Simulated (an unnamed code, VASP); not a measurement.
# ScS6 in VASP and in the unnamed code

```xyz
7
Lattice="0.0000 4.3891 4.3891 4.3891 0.0000 4.3891 4.3891 4.3891 0.0000" Properties=species:S:1:pos:R:3 pbc="T T T"
Sc    0.0000    0.0000    0.0000
S     2.4989    4.3891    4.3891
S     6.2794    4.3891    4.3891
S     4.3891    2.4989    4.3891
S     4.3891    6.2794    4.3891
S     4.3891    4.3891    2.4989
S     4.3891    4.3891    6.2794
```

Change from the starting cell: ordered vacancies on the cation sites of rhenium trioxide (Fm-3m, No. 225).

Alike in both runs: task relaxation of cell and atoms; functional PBE; k mesh 8 × 8 × 8; occupations gaussian, width 0.1 eV; no spin polarisation.

|  | VASP | unnamed code |
| --- | --- | --- |
| version | VASP 6.6.1 | unnamed code |
| potentials or method | VASP PAW PBE potentials, release 64 (Sc_sv, S) | scalar-relativistic, plane waves, PAW |
| plane-wave cutoff (eV) | 600 | 420 |
| valence electrons in the cell | 47 | 47 |

The unnamed code gave:

* gap on the k mesh at the Fermi level, each at its own relaxed structure (eV): none
* relaxed volume (Å³/atom): 24.06
* relaxed length of the cell vector where the two differ most in proportion (Å): 6.198

Q: Estimate VASP's values.

A: gap on the k mesh at the Fermi level, each at its own relaxed structure (eV): none; relaxed volume (Å³/atom): 24.09; relaxed length of the cell vector where the two differ most in proportion (Å): 6.201.

A gap of «none» marks a metal or a gap that the smearing closes.

Cost of the runs:

|  | VASP | unnamed code |
| --- | --- | --- |
| wall time | not given | 39 s |
| run on | 1 core | 1 thread |
| processor | Intel Xeon 6975P-C (Granite Rapids) | Arm Neoverse V1 |
| launch command | `mpirun -np 1 vasp_std > vasp.out` | `dft run input.yaml --threads 1 --pin off --max-ram 2048MiB --backend cpu --events-out ev --progress --plain --runs-dir out` |

Each run was timed once on a host shared with other jobs, which can slow it. The unnamed code's time covers its whole relaxation, of 4 steps. The unnamed code was a development build. These times show the scale of the cost.
